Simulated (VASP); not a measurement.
# Ga2SnO2 (I4/mmm) in VASP: further runs

Runs on Ga2SnO2. Level: PBE. Tasks: single point.

All numbers are computed with VASP 6.6.1; they aren't measurements. Logs are shortened: lines on timing, memory, paths and dates and some standing lists are left out, and cuts for length are marked.

## 1. The cell of the first run

Symmetry: I4/mmm, No. 139, tetragonal system. The conventional cell has a = 3.572 Å, b = 3.572 Å, c = 13.119 Å, α = 90.00°, β = 90.00°, γ = 90.00°. Within 2.7 Å of Ga (site symmetry 4mm) lie 4 O at 2.02 Å. Within 4.5 Å of Sn (site symmetry 4/mmm) lie 10 Ga at 3.44 to 4.23 Å and 4 Sn at 3.57 Å and 8 O at 3.73 Å. Within 2.7 Å of O (site symmetry -4m2) lie 4 Ga at 2.02 Å and 4 O at 2.53 Å.

## 2. Single point, PBE

INCAR

```
  PREC = Accurate
  ENCUT = 520
  EDIFF = 1E-7
  ISMEAR = 0
  SIGMA = 0.1
  LREAL = F
  LASPH = T
  NELM = 100
  ALGO = Normal
  ISIF = 2
  LWAVE = F
  LCHARG = F
  GGA = PE
  NBANDS = 34
```

KPOINTS

```
regular mesh
0
Gamma
  12 12 12
```

POSCAR

```
Ga2SnO2
1.0
   -1.7857732638      1.7857732638      6.5592652591
    1.7857732638     -1.7857732638      6.5592652591
    1.7857732638      1.7857732638     -6.5592652591
Ga Sn O
2 1 2
Direct
    0.3222540949      0.3222540949      0.0000000000
    0.6777459051      0.6777459051      0.0000000000
    0.0000000000      0.0000000000      0.0000000000
    0.7500000000      0.2500000000      0.5000000000
    0.2500000000      0.7500000000      0.5000000000
```

Potentials or basis: VASP PAW PBE potentials, release 64 (Ga_d, Sn_d, O).

Command:

```bash
> cat potpaw_PBE.64/Ga_d/POTCAR potpaw_PBE.64/Sn_d/POTCAR potpaw_PBE.64/O/POTCAR > POTCAR
> mpirun -np 1 vasp_std > vasp.out
```

OUTCAR:

```text
PREC = Accurate
   ENCUT = 520
   EDIFF = 1E-7
   ISMEAR = 0
   LREAL = F
   LASPH = T
   NELM = 100
   ISIF = 2
   GGA = PE

 ion  position               nearest neighbor table
   1  0.322  0.322  0.000-   4 2.02   5 2.02   5 2.02   4 2.02
   2  0.678  0.678  0.000-   5 2.02   4 2.02   4 2.02   5 2.02
   3  0.000  0.000  0.000-
   4  0.750  0.250  0.500-   1 2.02   2 2.02   1 2.02   2 2.02
   5  0.250  0.750  0.500-   1 2.02   2 2.02   1 2.02   2 2.02

  LATTYP: Found a body centered tetragonal cell.
 ALAT       =     3.5715465276
 C/A-ratio  =     3.6730672320

  Lattice vectors:

 A1 = (  -1.7857732638,   1.7857732638,   6.5592652591)
 A2 = (   1.7857732638,  -1.7857732638,   6.5592652591)
 A3 = (   1.7857732638,   1.7857732638,  -6.5592652591)

Analysis of symmetry for initial positions (statically):
=====================================================================
 Subroutine PRICEL returns:
 Original cell was already a primitive cell.

 Routine SETGRP: Setting up the symmetry group for a
 body centered tetragonal supercell.

 Subroutine GETGRP returns: Found 16 space group operations
 (whereof 16 operations were pure point group operations)
 out of a pool of 16 trial point group operations.

The static configuration has the point symmetry D_4h.

Analysis of symmetry for dynamics (positions and initial velocities):
=====================================================================
 Subroutine PRICEL returns:
 Original cell was already a primitive cell.

 Routine SETGRP: Setting up the symmetry group for a
 body centered tetragonal supercell.

 Subroutine GETGRP returns: Found 16 space group operations
 (whereof 16 operations were pure point group operations)
 out of a pool of 16 trial point group operations.

The dynamic configuration has the point symmetry D_4h.

 Subroutine INISYM returns: Found 16 space group operations
 (whereof 16 operations are pure point group operations),
 and found     1 'primitive' translations

----------------------------------------------------------------------------------------

                                     Primitive cell

  volume of cell :      83.6696

  direct lattice vectors                    reciprocal lattice vectors
    -1.785773264  1.785773264  6.559265259     0.000000000  0.279990753  0.076228050
     1.785773264 -1.785773264  6.559265259     0.279990753  0.000000000  0.076228050
     1.785773264  1.785773264 -6.559265259     0.279990753  0.279990753  0.000000000

  length of vectors
     7.028650869  7.028650869  7.028650869     0.290181903  0.290181903  0.395966720

  position of ions in fractional coordinates (direct lattice)
     0.322254095  0.322254095  0.000000000
     0.677745905  0.677745905  0.000000000
     0.000000000  0.000000000  0.000000000
     0.750000000  0.250000000  0.500000000
     0.250000000  0.750000000  0.500000000

  ion indices of the primitive-cell ions
   primitive index   ion index
                 1           1
                 2           2
                 3           3
                 4           4
                 5           5

----------------------------------------------------------------------------------------

 KPOINTS: regular mesh

Automatic generation of k-mesh.
 Grid dimensions read from file:
 generate k-points for:   12   12   12

 Generating k-lattice:

  Cartesian coordinates                     Fractional coordinates (reciprocal lattice)
     0.000000000  0.023332563  0.006352337     0.083333333  0.000000000  0.000000000
     0.023332563  0.000000000  0.006352337     0.000000000  0.083333333  0.000000000
     0.023332563  0.023332563  0.000000000     0.000000000  0.000000000  0.083333333

  Length of vectors
     0.024181825  0.024181825  0.032997227

  Shift w.r.t. Gamma in fractional coordinates (k-lattice)
     0.000000000  0.000000000  0.000000000

 Subroutine IBZKPT returns following result:
 ===========================================

 Found    163 irreducible k-points:

 Following reciprocal coordinates:
            Coordinates               Weight
  0.000000  0.000000  0.000000      1.000000
  0.083333  0.000000  0.000000      8.000000
  0.166667  0.000000 -0.000000      8.000000
  0.250000  0.000000  0.000000      8.000000
  0.333333  0.000000 -0.000000      8.000000
  0.416667 -0.000000  0.000000      8.000000
[... 16 lines left out ...]
  0.500000  0.166667  0.000000     16.000000
 -0.416667  0.166667 -0.000000     16.000000
 [... further k-points ...]
   k-points           NKPTS =    163   k-points in BZ     NKDIM =    163   number of bands    NBANDS=     34
   number of dos      NEDOS =    301   number of ions     NIONS =      5
   total plane-waves  NPLWV = 157464
   dimension x,y,z NGX =    54 NGY =   54 NGZ =   54
   dimension x,y,z NGXF=   108 NGYF=  108 NGZF=  108
   ions per type =               2   1   2
   NGX,Y,Z   is equivalent  to a cutoff of  12.77, 12.77, 12.77 a.u.
   NGXF,Y,Z  is equivalent  to a cutoff of  25.54, 25.54, 25.54 a.u.
 SYSTEM =  unknown system
   PREC   = accura    normal or accurate (medium, high low for compatibility)
   ISTART =      0    job   : 0-new  1-cont  2-samecut
   ICHARG =      2    charge: 1-file 2-atom 10-const
   ISPIN  =      1    spin polarized calculation?
   LNONCOLLINEAR =      F non collinear calculations
   LSORBIT =      F    spin-orbit coupling
   LASPH  =      T    aspherical Exc in radial PAW
   ENCUT  =  520.0 eV  38.22 Ry    6.18 a.u.  13.07 13.07 13.07*2*pi/ulx,y,z
   NELM   =    100;   NELMIN=  2; NELMDL= -5     # of ELM steps
   EDIFF  = 0.1E-06   stopping-criterion for ELM
   LREAL  =      F    real-space projection
   EDIFFG = 0.1E-05   stopping-criterion for IOM
   NSW    =      0    number of steps for IOM
   IBRION =     -1    ionic relax: 0-MD 1-quasi-New 2-CG
   NFREE  =      0    steps in history (QN), initial steepest desc. (CG)
   ISIF   =      2    stress and relaxation
   ISYM   =      2    0-nonsym 1-usesym 2-fastsym
   POTIM  = 0.5000    time-step for ionic-motion
   TEBEG  =    0.0;   TEEND  =   0.0 temperature during run
   PSTRESS=    0.0 pullay stress
   NELECT =      52.0000    total number of electrons
   NUPDOWN=      -1.0000    fix difference up-down
   EMIN   =  10.00;   EMAX   =-10.00  energy-range for DOS
   EFERMI =   0.00;   METHOD = LEGACY
   ISMEAR =     0;   SIGMA  =   0.10  broadening in eV -4-tet -1-fermi 0-gaus
   EFERMI_NEDOS =   21; number of points for ismear=-14 and -15
   IALGO  =     38    algorithm
   IMIX   =      4    mixing-type and parameters
     AMIX     =   0.40;   BMIX     =  1.00
     AMIX_MAG =   1.60;   BMIX_MAG =  1.00
  volume/ion in A,a.u.               =      16.73       112.93
  Fermi-wavevector in a.u.,A,eV,Ry     =   1.397076  2.640091 26.556138  1.951821
  Thomas-Fermi vector in A             =   2.520368
   LORBIT       =      0    0 simple, 1 ext, 2 COOP (PROOUT), +10 PAW based schemes
   GGA     = PE    functional components
   LHFCALC =     F    Hartree Fock is set to
   AEXX    =    0.0000 exact exchange contribution
   IVDW    =     0    specifies the selected vdW correction
   LEPSILON=     F    determine dielectric tensor
   LRPA    =     F    only Hartree local field effects (RPA)
 non-spin polarized calculation
 Gauss-broadening in eV      SIGMA  =   0.10
  energy-cutoff  :      520.00
  volume of cell :       83.67
 maximum number of plane-waves:      2292
 NGX is ok and might be reduce to    54

 number of electron      51.9999998 magnetization

 Free energy of the ion-electron system (eV)
  ---------------------------------------------------
  ext. energy  EPLUGINS =         0.00000000
  ---------------------------------------------------
  free energy    TOTEN  =       -23.80453391 eV

  energy without entropy =      -23.79556686  energy(sigma->0) =      -23.80005039

 E-fermi :   5.4491     XC(G=0): -10.4921

 val. band max:        5.4398807282   @ k =  -0.4167   0.3333  -0.0000
 cond. band min:       5.4528914527   @ k =  -0.1667   0.2500   0.1667
 fundamental gap:      0.0130107245
 Fermi energy:         5.4491325554

 k-point     1 :       0.0000    0.0000    0.0000
  band No.  band energies     occupation
      1     -16.1623      2.00000
      2     -16.1590      2.00000
      3     -16.1133      2.00000
      4     -16.1133      2.00000
      5     -16.0667      2.00000
      6     -14.8486      2.00000
[... 26 lines left out ...]
     33      13.4781      0.00000
     34      13.8717      0.00000

 k-point     2 :       0.0833    0.0000    0.0000
  band No.  band energies     occupation
      1     -16.1614      2.00000
      2     -16.1543      2.00000
      3     -16.1151      2.00000
      4     -16.1131      2.00000
      5     -16.0683      2.00000
      6     -14.8113      2.00000
[... 26 lines left out ...]
     33      13.6395      0.00000
     34      13.6658      0.00000

 k-point     3 :       0.1667    0.0000   -0.0000
  band No.  band energies     occupation
      1     -16.1604      2.00000
      2     -16.1401      2.00000
      3     -16.1201      2.00000
      4     -16.1127      2.00000
      5     -16.0724      2.00000
      6     -14.7019      2.00000
[... 26 lines left out ...]
     33      13.5280      0.00000
     34      13.7201      0.00000
[... 704 lines left out ...]
 k-point    23 :       0.5000    0.1667    0.0000
  band No.  band energies     occupation
      1     -16.1437      2.00000
      2     -16.1396      2.00000
      3     -16.1174      2.00000
      4     -16.0962      2.00000
      5     -16.0739      2.00000
      6     -13.7111      2.00000
[... 26 lines left out ...]
     33      13.2743      0.00000
     34      13.9480      0.00000

 k-point    24 :      -0.4167    0.1667   -0.0000
  band No.  band energies     occupation
      1     -16.1441      2.00000
      2     -16.1378      2.00000
      3     -16.1176      2.00000
      4     -16.0946      2.00000
      5     -16.0792      2.00000
      6     -13.9576      2.00000
[... 26 lines left out ...]
     33      13.7565      0.00000
     34      13.7859      0.00000

 [... further k-points ...]

------------------------ aborting loop because EDIFF is reached ----------------------------------------

  FORCE on cell =-STRESS in cart. coord.  units (eV):
  Direction    XX          YY          ZZ          XY          YZ          ZX
  --------------------------------------------------------------------------------------
  -------------------------------------------------------------------------------------
  Total        0.2463022      0.2463022      0.1091616      0.0000000     -0.0000000      0.0000000
  in kB        4.7164049      4.7164049      2.0903200      0.0000000     -0.0000000      0.0000000
  external PRESSURE =       3.8410433 kB  Pullay stress =       0.0000000 kB

 VOLUME and BASIS-vectors are now :
 -----------------------------------------------------------------------------
  energy-cutoff  :      520.00
  volume of cell :       83.67
      direct lattice vectors                 reciprocal lattice vectors
    -1.785773264  1.785773264  6.559265259     0.000000000  0.279990753  0.076228050
     1.785773264 -1.785773264  6.559265259     0.279990753  0.000000000  0.076228050
     1.785773264  1.785773264 -6.559265259     0.279990753  0.279990753  0.000000000

 POSITION                                       TOTAL-FORCE (eV/Angst)
 -----------------------------------------------------------------------------------
      0.00000      0.00000      4.22750         0.000000      0.000000      0.085013
      0.00000      0.00000      8.89103        -0.000000     -0.000000     -0.085013
      0.00000      0.00000      0.00000         0.000000      0.000000     -0.000000
     -0.00000      1.78577      3.27963         0.000000      0.000000     -0.000000
      1.78577     -0.00000      3.27963         0.000000      0.000000     -0.000000
 -----------------------------------------------------------------------------------
    total drift:                                0.000000     -0.000000     -0.000000

  FREE ENERGIE OF THE ION-ELECTRON SYSTEM (eV)
  ---------------------------------------------------
  free  energy   TOTEN  =       -23.8045339120 eV

  energy  without entropy=      -23.7955668642  energy(sigma->0) =      -23.80005039
```

Wall time 17 min (1 thread of AMD EPYC 9R45 (Zen 5), shared host); peak memory 0.64 GiB.

Results:

| Item | Value |
| --- | --- |
| Free energy | -23.8045 eV |
| Pressure | 0.4 GPa |
| Largest force | 0.085 eV/Å |
| Band gap on the k mesh | zero (bands 26 and 27 overlap by 2.77 eV) |

Forces in eV/Å, atoms in the order of the input:
```
Ga   0.000  0.000  0.085
Ga   0.000  0.000 -0.085
Sn   0.000  0.000  0.000
O    0.000  0.000  0.000
O    0.000  0.000  0.000
```

Levels at points of the mesh, in eV from the Fermi level:
| k point | band 23 | band 24 | band 25 | band 26 | band 27 | band 28 | band 29 | band 30 |
| --- | --- | --- | --- | --- | --- | --- | --- | --- |
| (0.00, 0.00, 0.00) | -2.32 | -2.32 | -1.00 | -0.62 | 2.71 | 3.00 | 3.00 | 5.08 |
| (0.50, 0.00, 0.00) | -4.30 | -4.23 | -3.09 | -0.09 | 0.19 | 2.95 | 4.87 | 5.94 |
| (0.50, 0.50, 0.00) | -1.48 | -1.44 | -1.44 | -0.92 | -0.86 | -0.11 | 1.60 | 3.38 |
| (0.50, 0.50, 0.50) | -2.70 | -2.32 | -2.32 | 1.83 | 3.34 | 3.34 | 3.37 | 4.71 |

Caveat: spin-orbit coupling is left out, which moves the levels of the heavy elements.

## 3. Single point, PBE

INCAR: that of step 2 with these lines changed.

```diff
@@ -8,3 +8,3 @@
   NELM = 100
-  ALGO = Normal
+  ALGO = Fast
   ISIF = 2
```

KPOINTS is that of step 2.

POSCAR is that of step 2.

Potentials or basis: VASP PAW PBE potentials, release 64 (Ga_d, Sn_d, O).

Command:

```bash
> cat potpaw_PBE.64/Ga_d/POTCAR potpaw_PBE.64/Sn_d/POTCAR potpaw_PBE.64/O/POTCAR > POTCAR
> mpirun -np 1 vasp_std > vasp.out
```

Run time: 77 min. Hardware: 1 thread of AMD EPYC 9755, shared host; peak memory 0.65 GiB.

It converged, with:

- Free energy: -23.8045 eV
- Pressure: 0.4 GPa
- Largest force: 0.085 eV/Å
- Band gap on the k mesh: zero (bands 26 and 27 overlap by 2.77 eV)

Forces on the atoms (eV/Å):
```
Ga   0.000  0.000  0.085
Ga   0.000  0.000 -0.085
Sn   0.000  0.000  0.000
O    0.000  0.000  0.000
O    0.000  0.000  0.000
```

Stress tensor (GPa, compression positive):
```
0.47 0.00 0.00
0.00 0.47 0.00
0.00 0.00 0.21
```

Levels at points of the mesh, in eV from the Fermi level:
```csv
k point,band 23,band 24,band 25,band 26,band 27,band 28,band 29,band 30
"(0.00, 0.00, 0.00)",-2.32,-2.32,-1.00,-0.62,2.71,3.00,3.00,5.08
"(0.50, 0.00, 0.00)",-4.30,-4.23,-3.09,-0.09,0.19,2.95,4.87,5.94
"(0.50, 0.50, 0.00)",-1.48,-1.44,-1.44,-0.92,-0.86,-0.11,1.60,3.38
"(0.50, 0.50, 0.50)",-2.70,-2.32,-2.32,1.83,3.34,3.34,3.37,4.71
```

Caveat: spin-orbit coupling is left out, which moves the levels of the heavy elements.
